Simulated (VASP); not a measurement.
# CuAu3 (Pm-3m) in VASP: further runs

Runs on CuAu3. Level: PBEsol. Tasks: single point.

Program: VASP 6.6.1. These are calculated values, not measurements. Logs are shortened: lines on timing, memory, paths and dates and some standing lists are left out, and cuts for length are marked.

### Step 1. The cell of the first run

It takes space group Pm-3m (No. 221, cubic). The conventional cell has a = 3.980 Å, b = 3.980 Å, c = 3.980 Å, α = 90.00°, β = 90.00°, γ = 90.00°. Cu (site symmetry m-3m) has 12 Au at 2.81 Å within 3.7 Å. Au (site symmetry 4/mmm) has 4 Cu at 2.81 Å and 8 Au at 2.81 Å within 3.7 Å.

### Step 2. Single point, PBEsol

File INCAR:

```
PREC = Accurate
ENCUT = 600
EDIFF = 1E-6
ISMEAR = -1
SIGMA = 0.2
LREAL = False
LASPH = True
NELM = 120
ALGO = Normal
ISIF = 2
LWAVE = False
LCHARG = True
GGA = PS
LELF = True
LVHAR = True
NBANDS = 30
GGA_COMPAT = False
```

File KPOINTS:

```
Automatic mesh
0
Gamma
  5 5 5
```

File POSCAR:

```
CuAu3
1.0
    3.9800000000      0.0000000000      0.0000000000
    0.0000000000      3.9800000000      0.0000000000
    0.0000000000      0.0000000000      3.9800000000
Cu Au
1 3
Direct
    0.0000000000      0.0000000000      0.0000000000
    0.0000000000      0.5000000000      0.5000000000
    0.5000000000      0.0000000000      0.5000000000
    0.5000000000      0.5000000000      0.0000000000
```

Potentials or basis: VASP PAW PBE potentials, release 64 (Cu, Au).

The run is started by

```
$ cat potpaw_PBE.64/Cu/POTCAR potpaw_PBE.64/Au/POTCAR > POTCAR
$ mpirun -np 1 vasp_std > vasp.out
```

OUTCAR:

```text
PREC = Accurate
   ENCUT = 600
   EDIFF = 1E-6
   ISMEAR = -1
   LREAL = False
   LASPH = True
   NELM = 120
   ISIF = 2
   GGA = PS

 ion  position               nearest neighbor table
   1  0.000  0.000  0.000-   2 2.81   3 2.81   4 2.81   2 2.81   3 2.81   2 2.81   4 2.81   2 2.81
                             3 2.81   4 2.81   3 2.81   4 2.81
   2  0.000  0.500  0.500-   1 2.81   3 2.81   4 2.81   1 2.81   4 2.81   1 2.81   3 2.81   1 2.81
                             3 2.81   4 2.81   4 2.81   3 2.81
   3  0.500  0.000  0.500-   1 2.81   2 2.81   4 2.81   1 2.81   4 2.81   2 2.81   4 2.81   4 2.81
                             1 2.81   2 2.81   1 2.81   2 2.81
   4  0.500  0.500  0.000-   1 2.81   2 2.81   3 2.81   2 2.81   3 2.81   1 2.81   3 2.81   3 2.81
                             1 2.81   2 2.81   2 2.81   1 2.81

  LATTYP: Found a simple cubic cell.
 ALAT       =     3.9800000000

  Lattice vectors:

 A1 = (   3.9800000000,   0.0000000000,   0.0000000000)
 A2 = (   0.0000000000,   3.9800000000,   0.0000000000)
 A3 = (   0.0000000000,   0.0000000000,   3.9800000000)

Analysis of symmetry for initial positions (statically):
=====================================================================
 Subroutine PRICEL returns:
 Original cell was already a primitive cell.

 Routine SETGRP: Setting up the symmetry group for a
 simple cubic supercell.

 Subroutine GETGRP returns: Found 48 space group operations
 (whereof 48 operations were pure point group operations)
 out of a pool of 48 trial point group operations.

The static configuration has the point symmetry O_h .

Analysis of symmetry for dynamics (positions and initial velocities):
=====================================================================
 Subroutine PRICEL returns:
 Original cell was already a primitive cell.

 Routine SETGRP: Setting up the symmetry group for a
 simple cubic supercell.

 Subroutine GETGRP returns: Found 48 space group operations
 (whereof 48 operations were pure point group operations)
 out of a pool of 48 trial point group operations.

The dynamic configuration has the point symmetry O_h .

 Subroutine INISYM returns: Found 48 space group operations
 (whereof 48 operations are pure point group operations),
 and found     1 'primitive' translations

----------------------------------------------------------------------------------------

                                     Primitive cell

  volume of cell :      63.0448

  direct lattice vectors                    reciprocal lattice vectors
     3.980000000  0.000000000  0.000000000     0.251256281  0.000000000  0.000000000
     0.000000000  3.980000000  0.000000000     0.000000000  0.251256281  0.000000000
     0.000000000  0.000000000  3.980000000     0.000000000  0.000000000  0.251256281

  length of vectors
     3.980000000  3.980000000  3.980000000     0.251256281  0.251256281  0.251256281

  position of ions in fractional coordinates (direct lattice)
     0.000000000  0.000000000  0.000000000
     0.000000000  0.500000000  0.500000000
     0.500000000  0.000000000  0.500000000
     0.500000000  0.500000000  0.000000000

  ion indices of the primitive-cell ions
   primitive index   ion index
                 1           1
                 2           2
                 3           3
                 4           4

----------------------------------------------------------------------------------------

 KPOINTS: Automatic mesh

Automatic generation of k-mesh.
 Grid dimensions read from file:
 generate k-points for:    5    5    5

 Generating k-lattice:

  Cartesian coordinates                     Fractional coordinates (reciprocal lattice)
     0.050251256  0.000000000  0.000000000     0.200000000  0.000000000  0.000000000
     0.000000000  0.050251256  0.000000000     0.000000000  0.200000000  0.000000000
     0.000000000  0.000000000  0.050251256     0.000000000  0.000000000  0.200000000

  Length of vectors
     0.050251256  0.050251256  0.050251256

  Shift w.r.t. Gamma in fractional coordinates (k-lattice)
     0.000000000  0.000000000  0.000000000

 Subroutine IBZKPT returns following result:
 ===========================================

 Found     10 irreducible k-points:

 Following reciprocal coordinates:
            Coordinates               Weight
  0.000000  0.000000  0.000000      1.000000
  0.200000  0.000000  0.000000      6.000000
  0.400000  0.000000  0.000000      6.000000
  0.200000  0.200000  0.000000     12.000000
  0.400000  0.200000  0.000000     24.000000
  0.400000  0.400000  0.000000     12.000000
  0.200000  0.200000  0.200000      8.000000
  0.400000  0.200000  0.200000     24.000000
  0.400000  0.400000  0.200000     24.000000
  0.400000  0.400000  0.400000      8.000000
   k-points           NKPTS =     10   k-points in BZ     NKDIM =     10   number of bands    NBANDS=     30
   number of dos      NEDOS =    301   number of ions     NIONS =      4
   total plane-waves  NPLWV =  32768
   dimension x,y,z NGX =    32 NGY =   32 NGZ =   32
   dimension x,y,z NGXF=    64 NGYF=   64 NGZF=   64
   ions per type =               1   3
   NGX,Y,Z   is equivalent  to a cutoff of  13.37, 13.37, 13.37 a.u.
   NGXF,Y,Z  is equivalent  to a cutoff of  26.73, 26.73, 26.73 a.u.
 SYSTEM =  unknown system
   PREC   = accura    normal or accurate (medium, high low for compatibility)
   ISTART =      0    job   : 0-new  1-cont  2-samecut
   ICHARG =      2    charge: 1-file 2-atom 10-const
   ISPIN  =      1    spin polarized calculation?
   LNONCOLLINEAR =      F non collinear calculations
   LSORBIT =      F    spin-orbit coupling
   LASPH  =      T    aspherical Exc in radial PAW
   ENCUT  =  600.0 eV  44.10 Ry    6.64 a.u.   7.95  7.95  7.95*2*pi/ulx,y,z
   NELM   =    120;   NELMIN=  2; NELMDL= -5     # of ELM steps
   EDIFF  = 0.1E-05   stopping-criterion for ELM
   LREAL  =      F    real-space projection
   EDIFFG = 0.1E-04   stopping-criterion for IOM
   NSW    =      0    number of steps for IOM
   IBRION =     -1    ionic relax: 0-MD 1-quasi-New 2-CG
   NFREE  =      0    steps in history (QN), initial steepest desc. (CG)
   ISIF   =      2    stress and relaxation
   ISYM   =      2    0-nonsym 1-usesym 2-fastsym
   POTIM  = 0.5000    time-step for ionic-motion
   TEBEG  =    0.0;   TEEND  =   0.0 temperature during run
   PSTRESS=    0.0 pullay stress
   NELECT =      44.0000    total number of electrons
   NUPDOWN=      -1.0000    fix difference up-down
   EMIN   =  10.00;   EMAX   =-10.00  energy-range for DOS
   EFERMI =   0.00;   METHOD = LEGACY
   ISMEAR =    -1;   SIGMA  =   0.20  broadening in eV -4-tet -1-fermi 0-gaus
   EFERMI_NEDOS =   21; number of points for ismear=-14 and -15
   IALGO  =     38    algorithm
   IMIX   =      4    mixing-type and parameters
     AMIX     =   0.40;   BMIX     =  1.00
     AMIX_MAG =   1.60;   BMIX_MAG =  1.00
  volume/ion in A,a.u.               =      15.76       106.36
  Fermi-wavevector in a.u.,A,eV,Ry     =   1.452143  2.744152 28.690859  2.108719
  Thomas-Fermi vector in A             =   2.569559
   LORBIT       =      0    0 simple, 1 ext, 2 COOP (PROOUT), +10 PAW based schemes
   GGA     = PS    functional components
   LHFCALC =     F    Hartree Fock is set to
   AEXX    =    0.0000 exact exchange contribution
   IVDW    =     0    specifies the selected vdW correction
   LEPSILON=     F    determine dielectric tensor
   LRPA    =     F    only Hartree local field effects (RPA)
 non-spin polarized calculation
  energy-cutoff  :      600.00
  volume of cell :       63.04
 maximum number of plane-waves:      2121
 NGX is ok and might be reduce to    32

 number of electron      44.0000026 magnetization

 Free energy of the ion-electron system (eV)
  ---------------------------------------------------
  ext. energy  EPLUGINS =         0.00000000
  ---------------------------------------------------
  free energy    TOTEN  =       -16.20260936 eV

  energy without entropy =      -15.98480415  energy(sigma->0) =      -16.09370675

 E-fermi :   8.9994     XC(G=0): -12.8729

 val. band max:        8.8602784897   @ k =   0.4000   0.4000   0.4000
 cond. band min:       9.0210028904   @ k =   0.4000   0.4000   0.0000
 fundamental gap:      0.1607244007
 Fermi energy:         8.9994214969

 k-point     1 :       0.0000    0.0000    0.0000
  band No.  band energies     occupation
      1      -0.9626      2.00000
      2       1.5172      2.00000
      3       2.3433      2.00000
      4       2.3433      2.00000
      5       2.3433      2.00000
      6       2.4533      2.00000
[... 22 lines left out ...]
     29      18.7705      0.00000
     30      18.7705      0.00000

 k-point     2 :       0.2000    0.0000    0.0000
  band No.  band energies     occupation
      1      -0.4968      2.00000
      2       1.7899      2.00000
      3       2.4671      2.00000
      4       2.5160      2.00000
      5       2.5896      2.00000
      6       2.5896      2.00000
[... 22 lines left out ...]
     29      18.4460      0.00000
     30      18.8885      0.00000

 k-point     3 :       0.4000    0.0000    0.0000
  band No.  band energies     occupation
      1       0.7022      2.00000
      2       2.2226      2.00000
      3       2.5459      2.00000
      4       2.7206      2.00000
      5       3.2741      2.00000
      6       3.2741      2.00000
[... 22 lines left out ...]
     29      17.6858      0.00000
     30      18.7781      0.00000

 k-point     4 :       0.2000    0.2000    0.0000
  band No.  band energies     occupation
      1      -0.0583      2.00000
      2       2.0570      2.00000
      3       2.5933      2.00000
      4       2.6962      2.00000
      5       2.7375      2.00000
      6       2.8230      2.00000
[... 154 lines left out ...]
     29      19.8216      0.00000
     30      19.8730      0.00000

 k-point     9 :       0.4000    0.4000    0.2000
  band No.  band energies     occupation
      1       1.7938      2.00000
      2       2.4246      2.00000
      3       2.4317      2.00000
      4       2.7297      2.00000
      5       3.7342      2.00000
      6       3.8162      2.00000
[... 22 lines left out ...]
     29      20.6238      0.00000
     30      22.3434      0.00000

 k-point    10 :       0.4000    0.4000    0.4000
  band No.  band energies     occupation
      1       1.7238      2.00000
      2       1.9493      2.00000
      3       2.0781      2.00000
      4       2.0781      2.00000
      5       3.9714      2.00000
      6       3.9714      2.00000
[... 22 lines left out ...]
     29      23.6776      0.00000
     30      23.9853      0.00000

------------------------ aborting loop because EDIFF is reached ----------------------------------------

  FORCE on cell =-STRESS in cart. coord.  units (eV):
  Direction    XX          YY          ZZ          XY          YZ          ZX
  --------------------------------------------------------------------------------------
  -------------------------------------------------------------------------------------
  Total       -0.1789736     -0.1789736     -0.1789736     -0.0000000      0.0000000      0.0000000
  in kB       -4.5483135     -4.5483135     -4.5483135     -0.0000000      0.0000000      0.0000000
  external PRESSURE =      -4.5483135 kB  Pullay stress =       0.0000000 kB

 VOLUME and BASIS-vectors are now :
 -----------------------------------------------------------------------------
  energy-cutoff  :      600.00
  volume of cell :       63.04
      direct lattice vectors                 reciprocal lattice vectors
     3.980000000  0.000000000  0.000000000     0.251256281  0.000000000  0.000000000
     0.000000000  3.980000000  0.000000000     0.000000000  0.251256281  0.000000000
     0.000000000  0.000000000  3.980000000     0.000000000  0.000000000  0.251256281

 POSITION                                       TOTAL-FORCE (eV/Angst)
 -----------------------------------------------------------------------------------
      0.00000      0.00000      0.00000         0.000000      0.000000      0.000000
      0.00000      1.99000      1.99000         0.000000      0.000000      0.000000
      1.99000      0.00000      1.99000         0.000000      0.000000      0.000000
      1.99000      1.99000      0.00000         0.000000      0.000000      0.000000
 -----------------------------------------------------------------------------------
    total drift:                                0.000000     -0.000000     -0.000000

  FREE ENERGIE OF THE ION-ELECTRON SYSTEM (eV)
  ---------------------------------------------------
  free  energy   TOTEN  =       -16.2026093567 eV

  energy  without entropy=      -15.9848041519  energy(sigma->0) =      -16.09370675
```

It took 37 s on 1 thread of Intel Xeon 8481C, shared host; peak memory 0.18 GiB.

Results:

```yaml
Free_energy: -16.2026 eV
Pressure: -0.5 GPa
Band_gap_on_the_k_mesh: zero (bands 22 and 23 overlap by 1.01 eV)
```

Levels at points of the mesh, in eV from the Fermi level:
| k point | band 18 | band 19 | band 20 | band 21 | band 22 | band 23 | band 24 | band 25 | band 26 | band 27 |
| --- | --- | --- | --- | --- | --- | --- | --- | --- | --- | --- |
| (0.00, 0.00, 0.00) | -1.51 | -1.45 | -1.45 | -1.45 | 0.99 | 0.99 | 0.99 | 5.96 | 5.96 | 6.81 |

Caveat: the PAW data sets were made with another functional, which shifts forces and pressure a little; spin-orbit coupling is left out, which moves the levels of the heavy elements.

### Step 3. Single point, PBEsol

File INCAR:

```
  PREC = Accurate
  ENCUT = 600
  EDIFF = 1E-6
  ISMEAR = -1
  SIGMA = 0.1
  LREAL = F
  LASPH = T
  NELM = 120
  ALGO = Normal
  ISIF = 2
  LWAVE = F
  LCHARG = F
  GGA = PS
  NBANDS = 30
  GGA_COMPAT = F
```

KPOINTS is that of step 2.

POSCAR is that of step 2.

Potentials or basis: VASP PAW PBE potentials, release 64 (Cu, Au).

The run is started by

```
$ cat potpaw_PBE.64/Cu/POTCAR potpaw_PBE.64/Au/POTCAR > POTCAR
$ mpirun -np 1 vasp_std > vasp.out
```

It took 23 s on 1 thread of Intel Xeon 8481C, shared host; peak memory 0.18 GiB.

The run converged. Its results:

- Free energy: -16.1080 eV
- Pressure: -0.5 GPa
- Band gap on the k mesh: zero (bands 22 and 23 overlap by 1.02 eV)

Levels at points of the mesh, in eV from the Fermi level:
```tsv
k point	band 18	band 19	band 20	band 21	band 22	band 23	band 24	band 25	band 26	band 27
(0.00, 0.00, 0.00)	-1.51	-1.40	-1.40	-1.40	0.99	0.99	0.99	5.96	5.96	6.82
```

Caveat: the PAW data sets were made with another functional, which shifts forces and pressure a little; spin-orbit coupling is left out, which moves the levels of the heavy elements.

### Step 4. Single point, PBEsol

File INCAR:

```
SYSTEM = CuAu3
  PREC = Accurate
  ENCUT = 600
  EDIFF = 1E-6
  ISMEAR = -1
  SIGMA = 0.3
  LREAL = .FALSE.
  LASPH = .TRUE.
  NELM = 120
  ALGO = Normal
  ISIF = 2
  LWAVE = .FALSE.
  LCHARG = .FALSE.
  GGA = PS
  NBANDS = 30
  GGA_COMPAT = .FALSE.
```

File KPOINTS:

```
Automatic mesh
0
G
  5 5 5
  0 0 0
```

POSCAR is that of step 3.

The run is started by

```
$ cat potpaw_PBE.64/Cu/POTCAR potpaw_PBE.64/Au/POTCAR > POTCAR
$ mpirun -np 1 vasp_std > vasp.out
```

Run time: 25 s. Hardware: 1 thread of Intel Xeon 8481C, shared host; peak memory 0.19 GiB.

The run converged. Its results:

```
Free energy            : -16.3280 eV
Pressure               : -0.3 GPa
Band gap on the k mesh : zero (bands 22 and 23 overlap by 0.99 eV)
```

Levels at points of the mesh, in eV from the Fermi level:
| k point | band 20 | band 21 | band 22 | band 23 | band 24 | band 25 |
| --- | --- | --- | --- | --- | --- | --- |
| (0.00, 0.00, 0.00) | -1.52 | -1.52 | 0.98 | 0.98 | 0.98 | 5.95 |

Caveat: so wide a smearing shifts energies and pressures; the PAW data sets were made with another functional, which shifts forces and pressure a little; spin-orbit coupling is left out, which moves the levels of the heavy elements.

### Step 5. The runs side by side

| smearing | gap on the mesh (eV) | pressure (GPa) |
| --- | --- | --- |
| fermi-dirac 0.2 eV | none | -0.5 |
| fermi-dirac 0.1 eV | none | -0.5 |
| fermi-dirac 0.3 eV | none | -0.3 |

Alike in all rows: task single point; level PBEsol; potentials or basis VASP PAW PBE potentials, release 64 (Cu, Au); no spin polarisation; cell as given; k mesh 5 × 5 × 5; cutoff (eV) 600.

Caveats: the PAW data sets were made with another functional, which shifts forces and pressure a little; spin-orbit coupling is left out, which moves the levels of the heavy elements; so wide a smearing shifts energies and pressures (at least some runs).

Absolute energies hang on the potentials; compare differences alone.

The gap in the log of VASP goes by the Fermi energy; the results here count the filled bands.